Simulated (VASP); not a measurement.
# BaSr2S3 (P-4m2) in VASP: relaxation of cell and atoms with PBE

Aim: the relaxation of cell and atoms of BaSr2S3 with PBE.

Program: VASP 6.6.1. These are calculated values, not measurements. Logs are shortened: lines on timing, memory, paths and dates and some standing lists are left out, and cuts for length are marked.

### 1 The cell of the first run

It takes space group P-4m2 (No. 115, tetragonal). Conventional cell: a = 4.224 Å, b = 4.224 Å, c = 9.323 Å, α = 90.00°, β = 90.00°, γ = 90.00°. Within 3.9 Å of Ba (site symmetry -4m2) lie 4 S at 2.99 Å and 4 Sr at 3.24 Å. Sr (site symmetry 2mm) has 7 S at 3.19 to 3.29 Å and 2 Ba at 3.24 Å and 4 Sr at 4.22 Å within 4.3 Å. Within 3.9 Å of S (site symmetry -4m2) lie 4 Ba at 2.99 Å and 4 Sr at 3.24 Å. Within 4.3 Å of S (site symmetry 2mm) lie 5 Sr at 3.19 to 3.29 Å and 10 S at 3.69 to 4.22 Å and 2 Ba at 4.15 Å.

The cell was generated, and may not be a known phase.

### 2 Relaxation of cell and atoms, PBE

File INCAR:

```
SYSTEM = BaSr2S3
  PREC = Accurate
  ENCUT = 500
  EDIFF = 1E-7
  ISMEAR = 0
  SIGMA = 0.15
  LREAL = .FALSE.
  LASPH = .TRUE.
  NELM = 120
  ALGO = Normal
  ISIF = 3
  LWAVE = .FALSE.
  LCHARG = .FALSE.
  GGA = PE
  IBRION = 2
  NSW = 36
  EDIFFG = -0.08
  GGA_COMPAT = .FALSE.
  NELMIN = 4
```

File KPOINTS:

```
Automatic mesh
0
G
  3 3 2
  0 0 0
```

File POSCAR:

```
BaSr2S3
1.0
    4.2238738400      0.0000000000      0.0000000000
    0.0000000000      4.2238738400      0.0000000000
    0.0000000000      0.0000000000      9.3227725400
Ba Sr S
1 2 3
Direct
    0.0000000000      0.0000000000      0.0000000000
    0.0000000000      0.5000000000      0.7365000200
    0.5000000000      0.0000000000      0.2634999800
    0.5000000000      0.5000000000      0.0000000000
    0.0000000000      0.5000000000      0.3835000100
    0.5000000000      0.0000000000      0.6164999900
```

Potentials or basis: VASP PAW PBE potentials, release 64 (Ba_sv, Sr_sv, S).

Started as:

```bash
> cat potpaw_PBE.64/Ba_sv/POTCAR potpaw_PBE.64/Sr_sv/POTCAR potpaw_PBE.64/S/POTCAR > POTCAR
> mpirun -np 1 vasp_std > vasp.out
```

OUTCAR:

```text
SYSTEM = BaSr2S3
   PREC = Accurate
   ENCUT = 500
   EDIFF = 1E-7
   ISMEAR = 0
   LREAL = .FALSE.
   LASPH = .TRUE.
   NELM = 120
   ISIF = 3
   GGA = PE
   IBRION = 2
   NSW = 36
   EDIFFG = -0.08
   NELMIN = 4

 ion  position               nearest neighbor table
   1  0.000  0.000  0.000-   4 2.99   4 2.99   4 2.99   4 2.99   3 3.24   3 3.24   2 3.24   2 3.24

   2  0.000  0.500  0.737-   6 3.19   6 3.19   6 3.19   6 3.19   4 3.24   4 3.24   1 3.24   1 3.24
                             5 3.29
   3  0.500  0.000  0.263-   5 3.19   5 3.19   5 3.19   5 3.19   4 3.24   1 3.24   1 3.24   4 3.24
                             6 3.29
   4  0.500  0.500  0.000-   1 2.99   1 2.99   1 2.99   1 2.99   3 3.24   3 3.24   2 3.24   2 3.24

   5  0.000  0.500  0.384-   3 3.19   3 3.19   3 3.19   3 3.19   2 3.29
   6  0.500  0.000  0.616-   2 3.19   2 3.19   2 3.19   2 3.19   3 3.29

  LATTYP: Found a simple tetragonal cell.
 ALAT       =     4.2238738400
 C/A-ratio  =     2.2071616940

  Lattice vectors:

 A1 = (   4.2238738400,   0.0000000000,   0.0000000000)
 A2 = (   0.0000000000,   4.2238738400,   0.0000000000)
 A3 = (   0.0000000000,   0.0000000000,   9.3227725400)

Analysis of symmetry for initial positions (statically):
=====================================================================
 Subroutine PRICEL returns:
 Original cell was already a primitive cell.

 Routine SETGRP: Setting up the symmetry group for a
 simple tetragonal supercell.

 Subroutine GETGRP returns: Found  8 space group operations
 (whereof  8 operations were pure point group operations)
 out of a pool of 16 trial point group operations.

The static configuration has the point symmetry D_2d.

Analysis of symmetry for dynamics (positions and initial velocities):
=====================================================================
 Subroutine PRICEL returns:
 Original cell was already a primitive cell.

 Routine SETGRP: Setting up the symmetry group for a
 simple tetragonal supercell.

 Subroutine GETGRP returns: Found  8 space group operations
 (whereof  8 operations were pure point group operations)
 out of a pool of 16 trial point group operations.

The dynamic configuration has the point symmetry D_2d.

 Subroutine INISYM returns: Found  8 space group operations
 (whereof  8 operations are pure point group operations),
 and found     1 'primitive' translations

----------------------------------------------------------------------------------------

                                     Primitive cell

  volume of cell :     166.3286

  direct lattice vectors                    reciprocal lattice vectors
     4.223873840  0.000000000  0.000000000     0.236749495  0.000000000  0.000000000
     0.000000000  4.223873840  0.000000000     0.000000000  0.236749495  0.000000000
     0.000000000  0.000000000  9.322772540     0.000000000  0.000000000  0.107264228

  length of vectors
     4.223873840  4.223873840  9.322772540     0.236749495  0.236749495  0.107264228

  position of ions in fractional coordinates (direct lattice)
     0.000000000  0.000000000  0.000000000
     0.000000000  0.500000000  0.736500020
     0.500000000  0.000000000  0.263499980
     0.500000000  0.500000000  0.000000000
     0.000000000  0.500000000  0.383500010
     0.500000000  0.000000000  0.616499990

  ion indices of the primitive-cell ions
   primitive index   ion index
                 1           1
                 2           2
                 3           3
                 4           4
                 5           5
                 6           6

----------------------------------------------------------------------------------------

 KPOINTS: Automatic mesh

Automatic generation of k-mesh.
 Grid dimensions read from file:
 generate k-points for:    3    3    2

 Generating k-lattice:

  Cartesian coordinates                     Fractional coordinates (reciprocal lattice)
     0.078916498  0.000000000  0.000000000     0.333333333  0.000000000  0.000000000
     0.000000000  0.078916498  0.000000000     0.000000000  0.333333333  0.000000000
     0.000000000  0.000000000  0.053632114     0.000000000  0.000000000  0.500000000

  Length of vectors
     0.078916498  0.078916498  0.053632114

  Shift w.r.t. Gamma in fractional coordinates (k-lattice)
     0.000000000  0.000000000  0.000000000

 Subroutine IBZKPT returns following result:
 ===========================================

 Found      6 irreducible k-points:

 Following reciprocal coordinates:
            Coordinates               Weight
  0.000000  0.000000  0.000000      1.000000
  0.333333  0.000000  0.000000      4.000000
  0.333333  0.333333  0.000000      4.000000
  0.000000  0.000000  0.500000      1.000000
  0.333333  0.000000  0.500000      4.000000
  0.333333  0.333333  0.500000      4.000000
   k-points           NKPTS =      6   k-points in BZ     NKDIM =      6   number of bands    NBANDS=     28
   number of dos      NEDOS =    301   number of ions     NIONS =      6
   total plane-waves  NPLWV =  71680
   dimension x,y,z NGX =    32 NGY =   32 NGZ =   70
   dimension x,y,z NGXF=    64 NGYF=   64 NGZF=  140
   ions per type =               1   2   3
   NGX,Y,Z   is equivalent  to a cutoff of  12.59, 12.59, 12.48 a.u.
   NGXF,Y,Z  is equivalent  to a cutoff of  25.19, 25.19, 24.97 a.u.
 SYSTEM =  BaSr2S3
   PREC   = accura    normal or accurate (medium, high low for compatibility)
   ISTART =      0    job   : 0-new  1-cont  2-samecut
   ICHARG =      2    charge: 1-file 2-atom 10-const
   ISPIN  =      1    spin polarized calculation?
   LNONCOLLINEAR =      F non collinear calculations
   LSORBIT =      F    spin-orbit coupling
   LASPH  =      T    aspherical Exc in radial PAW
   ENCUT  =  500.0 eV  36.75 Ry    6.06 a.u.   7.70  7.70 17.00*2*pi/ulx,y,z
   NELM   =    120;   NELMIN=  4; NELMDL= -5     # of ELM steps
   EDIFF  = 0.1E-06   stopping-criterion for ELM
   LREAL  =      F    real-space projection
   EDIFFG = -.8E-01   stopping-criterion for IOM
   NSW    =     36    number of steps for IOM
   IBRION =      2    ionic relax: 0-MD 1-quasi-New 2-CG
   NFREE  =      1    steps in history (QN), initial steepest desc. (CG)
   ISIF   =      3    stress and relaxation
   ISYM   =      2    0-nonsym 1-usesym 2-fastsym
   POTIM  = 0.5000    time-step for ionic-motion
   TEBEG  =    0.0;   TEEND  =   0.0 temperature during run
   PSTRESS=    0.0 pullay stress
   NELECT =      48.0000    total number of electrons
   NUPDOWN=      -1.0000    fix difference up-down
   EMIN   =  10.00;   EMAX   =-10.00  energy-range for DOS
   EFERMI =   0.00;   METHOD = LEGACY
   ISMEAR =     0;   SIGMA  =   0.15  broadening in eV -4-tet -1-fermi 0-gaus
   EFERMI_NEDOS =   21; number of points for ismear=-14 and -15
   IALGO  =     38    algorithm
   IMIX   =      4    mixing-type and parameters
     AMIX     =   0.40;   BMIX     =  1.00
     AMIX_MAG =   1.60;   BMIX_MAG =  1.00
  volume/ion in A,a.u.               =      27.72       187.07
  Fermi-wavevector in a.u.,A,eV,Ry     =   1.081848  2.044396 15.924193  1.170395
  Thomas-Fermi vector in A             =   2.217875
   LORBIT       =      0    0 simple, 1 ext, 2 COOP (PROOUT), +10 PAW based schemes
   GGA     = PE    functional components
   LHFCALC =     F    Hartree Fock is set to
   AEXX    =    0.0000 exact exchange contribution
   IVDW    =     0    specifies the selected vdW correction
   LEPSILON=     F    determine dielectric tensor
   LRPA    =     F    only Hartree local field effects (RPA)
 conjugate gradient relaxation of ions
 non-spin polarized calculation
 Gauss-broadening in eV      SIGMA  =   0.15
  energy-cutoff  :      500.00
  volume of cell :      166.33
 maximum number of plane-waves:      4236
 NGX is ok and might be reduce to    32

--------------------------------------- Ionic step        1  -------------------------------------------

 number of electron      48.0000006 magnetization

 Free energy of the ion-electron system (eV)
  ---------------------------------------------------
  ext. energy  EPLUGINS =         0.00000000
  ---------------------------------------------------
  free energy    TOTEN  =       -24.90257619 eV

  energy without entropy =      -24.88112714  energy(sigma->0) =      -24.89185166

------------------------ aborting loop because EDIFF is reached ----------------------------------------

  FORCE on cell =-STRESS in cart. coord.  units (eV):
  Direction    XX          YY          ZZ          XY          YZ          ZX
  --------------------------------------------------------------------------------------
  -------------------------------------------------------------------------------------
  Total        1.4637069      1.4637069     -0.3911381      0.0000000      0.0000000      0.0000000
  in kB       14.0993062     14.0993062     -3.7676773      0.0000000      0.0000000      0.0000000
  external PRESSURE =       8.1436451 kB  Pullay stress =       0.0000000 kB
[... 101 lines left out ...]
  FREE ENERGIE OF THE ION-ELECTRON SYSTEM (eV)
  ---------------------------------------------------
  free  energy   TOTEN  =       -28.3168208854 eV

  energy  without entropy=      -28.3168208854  energy(sigma->0) =      -28.31682089

 E-fermi :   3.4043     XC(G=0):  -9.0453

 val. band max:        2.6439835281   @ k =   0.0000   0.0000   0.5000
 cond. band min:       4.2877093623   @ k =   0.0000   0.0000   0.0000
 fundamental gap:      1.6437258342
 Fermi energy:         3.4042585601

 k-point     1 :       0.0000    0.0000    0.0000
  band No.  band energies     occupation
      1     -31.7594      2.00000
      2     -31.7399      2.00000
      3     -23.8795      2.00000
      4     -13.9890      2.00000
      5     -13.8484      2.00000
      6     -13.7769      2.00000
[... 175 lines left out ...]
     27       5.8982      0.00000
     28       6.4630      0.00000

[... ionic steps 4 to 11 ...]

--------------------------------------- Ionic step       12  -------------------------------------------

 number of electron      47.9999995 magnetization

------------------------ aborting loop because EDIFF is reached ----------------------------------------

  FORCE on cell =-STRESS in cart. coord.  units (eV):
  Direction    XX          YY          ZZ          XY          YZ          ZX
  --------------------------------------------------------------------------------------
  -------------------------------------------------------------------------------------
  Total       -0.7070134     -0.7070134      0.3063163      0.0000000      0.0000000      0.0000000
  in kB       -6.0141281     -6.0141281      2.6056443      0.0000000      0.0000000      0.0000000
  external PRESSURE =      -3.1408706 kB  Pullay stress =       0.0000000 kB
[... 65 lines left out ...]
  energy  without entropy=      -28.5994880058  energy(sigma->0) =      -28.59948801

--------------------------------------- Ionic step       14  -------------------------------------------

 number of electron      47.9999997 magnetization

 Free energy of the ion-electron system (eV)
  ---------------------------------------------------
  ext. energy  EPLUGINS =         0.00000000
  ---------------------------------------------------
  free energy    TOTEN  =       -28.60336039 eV

  energy without entropy =      -28.60336039  energy(sigma->0) =      -28.60336039

 E-fermi :   2.5499     XC(G=0):  -8.4957

 val. band max:        1.8374644084   @ k =   0.0000   0.0000   0.5000
 cond. band min:       3.6263612665   @ k =   0.0000   0.0000   0.0000
 fundamental gap:      1.7888968581
 Fermi energy:         2.5498761444

 k-point     1 :       0.0000    0.0000    0.0000
  band No.  band energies     occupation
      1     -32.6003      2.00000
      2     -32.5858      2.00000
      3     -24.8443      2.00000
      4     -14.7882      2.00000
      5     -14.6664      2.00000
      6     -14.5853      2.00000
[... 208 lines left out ...]
  FREE ENERGIE OF THE ION-ELECTRON SYSTEM (eV)
  ---------------------------------------------------
  free  energy   TOTEN  =       -28.6033603884 eV

  energy  without entropy=      -28.6033603884  energy(sigma->0) =      -28.60336039

 reached required accuracy - stopping structural energy minimisation
```

It took 7.4 min on 1 thread of Intel Xeon (Emerald Rapids), shared host; peak memory 0.28 GiB.

What came out:

```yaml
Free_energy: -28.6034 eV
Relaxed_volume: 31.27 Å³/atom
Relaxed_cell: a = 4.298 Å, b = 4.298 Å, c = 10.156 Å, α = 90.00°, β = 90.00°, γ = 90.00°
Space_group_after_relaxing_to_0.1_Å: P-4m2 (No. 115)
Energy_gained_by_relaxing: 616.8 meV/atom
Ionic_steps: 14
Pressure_after_relaxing: 0.2 GPa
Largest_force_after_relaxing: 0.045 eV/Å
Band_gap_on_the_k_mesh: 1.79 eV (least direct gap 1.80 eV)
```

Forces in eV/Å, atoms in the order of the input:
```
Ba   0.000  0.000  0.000
Sr   0.000  0.000  0.045
Sr   0.000  0.000 -0.045
S    0.000  0.000  0.000
S    0.000  0.000 -0.025
S    0.000  0.000  0.025
```

Step by step:
```csv
step,energy change (eV),largest force (eV/Å),pressure (GPa),volume (Å³)
1,0.0000,3.4525,0.81,166.33
2,-1.3543,2.7888,-0.15,169.73
3,-3.4142,0.5861,-1.83,180.06
4,-3.4417,0.2529,-1.93,181.42
5,-3.5112,0.1716,3.66,166.76
6,-3.6011,0.0559,0.94,172.76
7,-3.6452,0.1985,0.31,177.61
8,-3.6512,0.2751,-0.03,181.05
9,-3.6514,0.2643,0.02,180.51
10,-3.6675,0.2173,-0.08,182.05
11,-3.6941,0.0704,-0.27,186.50
12,-3.6966,0.0214,-0.31,188.35
13,-3.6969,0.0677,0.65,186.97
14,-3.7008,0.0454,0.17,187.65
```

Final structure:
```yaml
crystal:
  lattice:
    - [4.29850, 0.00000, 0.00000]
    - [0.00000, 4.29850, 0.00000]
    - [0.00000, 0.00000, 10.15560]
  atoms:
    - { symbol: Ba, position: [0.00000, 0.00000, 0.00000] }
    - { symbol: Sr, position: [0.00000, 0.50000, 0.64103] }
    - { symbol: Sr, position: [0.50000, 0.00000, 0.35897] }
    - { symbol: S, position: [0.50000, 0.50000, 0.00000] }
    - { symbol: S, position: [0.00000, 0.50000, 0.35177] }
    - { symbol: S, position: [0.50000, 0.00000, 0.64823] }
```

Levels at points of the mesh, in eV from the valence-band top:
```tsv
k point	band 20	band 21	band 22	band 23	band 24	band 25	band 26	band 27	band 28
(0.00, 0.00, 0.00)	-0.65	-0.65	-0.15	-0.01	-0.01	1.79	2.14	2.31	3.22
(0.00, 0.00, 0.50)	-0.65	-0.65	-0.64	0.00	0.00	2.10	2.23	2.78	3.48
```

Caveat: the k points lie up to 0.49 Å⁻¹ apart in the final cell; spin-orbit coupling is left out, which moves the levels of the heavy elements; the relaxation stopped at a loose force limit of 0.08 eV/Å, so its end isn't a converged minimum.
